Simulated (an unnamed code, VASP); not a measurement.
One calculation of LiHF2, two programs

File INCAR:

```
SYSTEM = LiHF2
PREC = Accurate
ENCUT = 520
EDIFF = 1E-7
ISMEAR = 0
SIGMA = 0.05
LREAL = .False.
LASPH = .True.
NELM = 100
ALGO = Normal
ISIF = 2
LWAVE = .False.
LCHARG = .False.
GGA = PS
NBANDS = 17
```

The input KPOINTS:

```
regular mesh
0
Gamma
  9 9 9
  0 0 0
```

The input POSCAR:

```
LiHF2
1.0
    1.4669835874      0.8469633691      4.3666887241
   -1.4669835874      0.8469633691      4.3666887241
    0.0000000000     -1.6939267382      4.3666887241
Li H F
1 1 2
Direct
    0.0000000000      0.0000000000      0.0000000000
    0.5000000000      0.5000000000      0.5000000000
    0.4465652272      0.4043889930      0.3889514198
    0.6199614672      0.5777852330      0.5623476598
```

Input for the unnamed code:

```yaml
crystal:
  lattice:
    - [1.4669835874, 0.8469633691, 4.3666887241]
    - [-1.4669835874, 0.8469633691, 4.3666887241]
    - [0.0, -1.6939267382, 4.3666887241]
  atoms:
    - { symbol: Li, position: [0.0, 0.0, 0.0] }
    - { symbol: H, position: [0.5, 0.5, 0.5] }
    - { symbol: F, position: [0.4465652272, 0.404388993, 0.3889514198] }
    - { symbol: F, position: [0.6199614672, 0.577785233, 0.5623476598] }
basis:
  ecutwfc: 420
kpoints:
  mp_grid: { grid: [9, 9, 9] }
hamiltonian:
  xc: pbesol
scf:
  occupations: { method: gaussian, width: 0.05 }
output:
  forces: true
  stress: true
  eigenvalues: true
```

Change from the starting cell: all F atoms moved +0.087 Å, as atom 3 along Cartesian [1 1 0].

Alike in both runs: task single point; functional PBEsol; k mesh 9 × 9 × 9; occupations gaussian, width 0.05 eV; no spin polarisation.

```csv
,VASP,unnamed code
version,VASP 6.6.1,unnamed code
potentials or method,"VASP PAW PBE potentials, release 64 (Li_sv, H, F), cutoff 520 eV","scalar-relativistic, plane waves, PAW"
valence electrons in the cell,18,18
```

|  | VASP | unnamed code | unnamed code less VASP |
| --- | --- | --- | --- |
| gap on the k mesh at the Fermi level (eV) | 8.24 | 8.27 | +0.026 |
| least direct gap on the mesh (eV) | 8.36 | 8.38 | +0.025 |
| rms of the force components (eV/Å) | 0.178 | 0.177 | -0.0005 |

VASP's potentials were made for PBE, not for PBEsol. Atom by atom the forces differ by 0.024 eV/Å (rms over components).

Noted on VASP's run: the cutoff is short for stress, so the pressure is rough.
